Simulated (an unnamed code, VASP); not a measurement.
One calculation of ZrC, two programs

```
Zr C
1.0
     0.00000    2.35590    2.35590
     2.35590    0.00000    2.35590
     2.35590    2.35590    0.00000
Zr C
1 1
Direct
  0.50000 0.50000 0.50000
  0.00000 0.00000 0.00000
```

Alike in both runs: functional r2SCAN; k mesh 14 × 14 × 14; occupations fermi-dirac, width 0.1 eV; no spin polarisation.

The unnamed code relaxed the structure, and its values are those at the end. VASP's run is a single point on that final structure, the one shown.

|  | VASP | unnamed code |
| --- | --- | --- |
| version | VASP 6.6.1 | unnamed code |
| potentials or method | VASP PAW PBE potentials, release 64 (Zr_sv, C) | PAW with the unnamed code's default frozen-core files, scalar-relativistic |
| plane-wave cutoff (eV) | 520 | 500 |
| valence electrons in the cell | 16 | 16 |

```csv
,VASP,unnamed code,unnamed code less VASP
pressure (GPa),0.2,0.0,-0.23
```

VASP's potentials were made for PBE, not for r2SCAN.

Cost of the runs:

- unnamed code: 14 s of wall time on 1 thread of an Arm Neoverse V2, started by `dft run input.yaml --threads 1 --pin off --max-ram 3072MiB --backend cpu --events-out ev --progress --plain --runs-dir out`.

Each time is that of a single run on a host shared with other jobs, which can slow it. The unnamed code's time covers its whole relaxation, of 4 steps. The unnamed code was a development build. These times show the scale of the cost.
